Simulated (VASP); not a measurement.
Wanted: the native input for a VASP 6.6.1 run.

| Item | Value |
| --- | --- |
| Task | electric field gradients |
| Functional | PBEsol |
| Potentials or basis | VASP PAW PBE potentials, release 64 (Nb_sv) |
| Cutoff | 400 eV |
| k mesh | 13 × 13 × 13 |
| Occupations | fermi-dirac, width 0.08 eV |
| Spin | no spin polarisation |
| Dipole correction | no |
| Further INCAR settings | ALGO = Normal; EDIFF = 1e-08; NBANDS = 12 |

The structure of Nb lies in POSCAR:

```
Nb
1.0
    0.0000000000      2.1150000000      2.0727000000
    2.1150000000      0.0000000000      2.0727000000
    2.1150000000      2.1150000000      0.0000000000
Nb
1
Direct
    0.0000000000      0.0000000000      0.0000000000
```

This cell differs from its parent crystal: zz strain of -2 %.

These files were run (other wordings do the same):

INCAR

```
PREC = Accurate ; ENCUT = 400
EDIFF = 1E-8 ; ISMEAR = -1
SIGMA = 0.08 ; LREAL = False
LASPH = True ; NELM = 120
ALGO = Normal ; ISIF = 2
LWAVE = False ; LCHARG = False
GGA = PS ; LEFG = True
NBANDS = 12 ; GGA_COMPAT = False
```

KPOINTS

```
Automatic mesh
0
Gamma
  13 13 13
```

Potentials or basis: VASP PAW PBE potentials, release 64 (Nb_sv).

Launch:

```console
$ cat potpaw_PBE.64/Nb_sv/POTCAR > POTCAR
$ mpirun -np 1 vasp_std > vasp.out
```

It gave:

- Pressure: -4.4 GPa
- Band gap on the k mesh: zero (an odd number of electrons rules out a gap without spin polarisation)
- Largest electric field gradient by atom: Nb +13.2 V/Å²

Caveat: the cell differs from its parent crystal (zz strain of -2 %); the stress differs along the axes, from -8 to -3 GPa; without QUAD_EFG the Cq values of the log hold for a quadrupole moment of 1 mb, not for the nuclei; the PAW data sets were made with another functional, which shifts forces and pressure a little.

Wall time 34 s on 1 thread of Intel Xeon 8481C, with other jobs on the host, peak memory 0.14 GiB.
